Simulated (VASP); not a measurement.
Co: single point with PBE

The system is Co.

```
Co
1.0
     2.50498    0.00000    0.00000
    -1.25249    2.16938    0.00000
     0.00000    0.00000    4.06572
Co
2
Direct
  0.33333 0.66667 0.25000
  0.66667 0.33333 0.75000
```

| Item | Value |
| --- | --- |
| Program | VASP 6.6.1 |
| Task | single point |
| Functional | PBE |
| Potentials or basis | VASP PAW PBE potentials, release 64 (Co) |
| Cutoff | 600 eV |
| k mesh | 4 × 4 × 2 |
| Occupations | gaussian, width 0.1 eV |
| Spin | non-collinear spin, typed start |
| Starting moments | [[1.761, 0.0, 0.373], [-1.761, 0.0, 0.373]] μB |

| Property | Result |
| --- | --- |
| Pressure | -17.0 GPa |
| Band gap on the k mesh | zero (bands 18 and 19 overlap by 0.91 eV) |
| Net moment | 0.00 μB per cell |
| Valence electrons inside the program's atomic spheres | Co 8.24 |

Stress tensor (GPa, compression positive):
```
-19.70   0.00   0.00
  0.00 -19.70   0.00
  0.00   0.00 -11.59
```

Levels at points of the mesh, in eV from the Fermi level:
| k point | band 14 | band 15 | band 16 | band 17 | band 18 | band 19 |
| --- | --- | --- | --- | --- | --- | --- |
| (0.00, 0.00, 0.00) | -1.51 | -1.15 | -1.15 | -1.14 | -1.14 | -0.18 |
| (0.50, 0.00, 0.00) | -1.49 | 0.11 | 0.11 | 0.18 | 0.19 | 0.26 |
| (0.00, 0.50, 0.00) | -1.49 | 0.11 | 0.11 | 0.18 | 0.19 | 0.26 |
| (0.50, 0.50, 0.00) | -1.49 | 0.11 | 0.11 | 0.18 | 0.19 | 0.26 |
| (0.00, 0.00, 0.50) | -1.90 | -1.90 | -1.90 | -0.35 | -0.35 | -0.35 |
| (0.50, 0.00, 0.50) | -0.44 | -0.44 | -0.44 | 0.20 | 0.20 | 0.20 |
| (0.00, 0.50, 0.50) | -0.44 | -0.44 | -0.44 | 0.20 | 0.20 | 0.20 |
| (0.50, 0.50, 0.50) | -0.44 | -0.44 | -0.44 | 0.20 | 0.20 | 0.20 |

Moments on the atoms (μB; x, y, z):
```
Co  0.00 0.00 0.00
Co  0.00 0.00 0.00
```

Run time: 2.4 min on 1 thread of Intel(R) Xeon(R) Processor (Emerald Rapids), on a shared host, peak memory 0.21 GiB.

Caveat: the k points lie up to 0.77 Å⁻¹ apart, too coarse for converged energies and pressures of a metal.
